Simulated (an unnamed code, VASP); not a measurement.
**Te2Mo: VASP beside the unnamed code**

```
Te Mo
1.0
     3.73529    0.00000    0.00000
    -1.86764    3.23486    0.00000
     0.00000    0.00000   18.40674
Te Mo
2 1
Direct
  0.33333 0.66667 0.89680
  0.33333 0.66667 0.10320
  0.00000 0.00000 0.00000
```

Alike in both runs: task single point; functional PBE; k mesh 12 × 12 × 2; occupations gaussian, width 0.05 eV; no spin polarisation.

```csv
,VASP,unnamed code
version,VASP 6.6.1,unnamed code
potentials or method,"VASP PAW PBE potentials, release 64 (Te, Mo_sv)","scalar-relativistic, plane waves, PAW"
plane-wave cutoff (eV),520,420
valence electrons in the cell,26,46
```

The unnamed code gave:

```
gap on the k mesh at the Fermi level (eV) : 0.86
least direct gap on the mesh (eV)         : 0.86
rms of the force components (eV/Å)        : 0.765
```

Question: What did VASP give for the same quantities?

Answer: gap on the k mesh at the Fermi level (eV): 0.86; least direct gap on the mesh (eV): 0.86; rms of the force components (eV/Å): 0.761.

Atom by atom the forces differ by 0.003 eV/Å (rms over components). VASP's potentials hold 26 valence electrons a cell and the unnamed code's 46, so a difference there can come from the potentials and not from the codes. The unnamed code's warnings: xc potential rough in thin density.

Neither program's run includes spin-orbit coupling.

Run times:

- unnamed code: 56 s of wall time on 1 thread of an Arm Neoverse N1, started by `dft run input.yaml --threads 1 --pin off --max-ram 2048MiB --backend cpu --events-out ev --progress --plain --runs-dir out`.

Each run was timed once on a host shared with other jobs, which can slow it. A run may also have computed things that aren't shown. The unnamed code was a development build. These times show the scale of the cost.
